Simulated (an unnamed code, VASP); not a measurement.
BaMg3S4 in VASP and in the unnamed code

```
Mg S Ba
1.0
     5.55384    0.00000    0.00000
     0.00000    5.55384    0.00000
     0.00000    0.00000    5.55384
Mg S Ba
3 4 1
Cartesian
  2.7769 0.0000 0.0000
  0.0000 2.7769 0.0000
  0.0000 0.0000 2.7769
  0.0000 2.7769 2.7769
  2.7769 0.0000 2.7769
  2.7769 2.7769 0.0000
  0.0000 0.0000 0.0000
  2.7769 2.7769 2.7769
```

Alike in both runs: task single point; functional r2SCAN; k mesh 4 × 4 × 4; no spin polarisation.

|  | VASP | unnamed code |
| --- | --- | --- |
| version | VASP 6.6.1 | unnamed code |
| potentials or method | VASP PAW PBE potentials, release 64 (Mg, S, Ba_sv) | plane waves, PAW |
| plane-wave cutoff (eV) | 520 | 500 |
| occupations | gaussian, width 0.01 eV | fixed |
| valence electrons in the cell | 40 | 64 |

VASP gave:

| Property | Result |
| --- | --- |
| gap on the k mesh at the Fermi level (eV) | 1.76 |
| pressure (GPa) | 5.0 |

Question: Which values does the unnamed code return?

Answer: gap on the k mesh at the Fermi level (eV): 1.85; pressure (GPa): 4.3.

VASP's potentials were made for PBE, not for r2SCAN. VASP's potentials hold 40 valence electrons a cell and the unnamed code's 64, so a difference there can come from the potentials and not from the codes.

Neither program's run includes spin-orbit coupling.

Cost of the runs:

|  | VASP | unnamed code |
| --- | --- | --- |
| wall time | not given | 4.1 s |
| run on | 1 core | 2 threads |
| processor | Intel Xeon Platinum 8488C (Sapphire Rapids) | Intel Xeon 6975P-C (Granite Rapids) |
| launch command | `mpirun -np 1 vasp_std > vasp.out` | `dft run input.yaml --threads 2 --pin off --max-ram 3686MiB --backend cpu --events-out ev --progress --plain --runs-dir out` |

Each time is that of a single run on a shared host, so it is rough. A time includes anything else that the run computed. The unnamed code was a development build. These times show the scale of the cost.
